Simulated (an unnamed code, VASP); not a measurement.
BAs: VASP beside the unnamed code

```
B As
1.0
     3.36571    0.00000    0.00000
    -1.68285    2.91479    0.00000
     0.00000    0.00000   24.60000
B As
1 1
Direct
  0.33333 0.66667 0.33333
  0.66667 0.33333 0.33334
```

Alike in both runs: task single point; functional PBE-based screened hybrid with a share of 0.3 of exact exchange and HFSCREEN = 0.1; k mesh 6 × 6 × 1; no spin polarisation.

|  | VASP | unnamed code |
| --- | --- | --- |
| version | VASP 6.6.1 | unnamed code |
| potentials or method | VASP PAW PBE potentials, release 64 (B, As) | plane waves |
| plane-wave cutoff (eV) | 420 | 420 |
| occupations | gaussian, width 0.01 eV | fixed |
| valence electrons in the cell | 8 | 18 |

|  | VASP | unnamed code | unnamed code less VASP |
| --- | --- | --- | --- |
| gap on the k mesh at the Fermi level (eV) | 1.56 | 1.53 | -0.028 |

VASP's potentials were made for PBE, not for PBE-based screened hybrid. VASP's potentials hold 8 valence electrons a cell and the unnamed code's 18, so a difference there can come from the potentials and not from the codes. The unnamed code's warnings: stress exchange threshold loose, stress scf threshold loose, structure snapped to symmetry.

Cost of the runs:

|  | VASP | unnamed code |
| --- | --- | --- |
| wall time | not given | 34 s |
| run on | 1 core | 4 threads |
| processor | Intel Xeon Platinum 8375C (Ice Lake) | Arm Neoverse V1 |
| launch command | `mpirun -np 1 vasp_std > vasp.out` | `dft run input.yaml --threads 4 --pin off --max-ram 4608MiB --backend cpu --events-out ev --progress --plain --runs-dir out` |

Each run was timed once on a host shared with other jobs, which can slow it. A run may also have computed things that aren't shown. The unnamed code was a development build. These times show the scale of the cost.
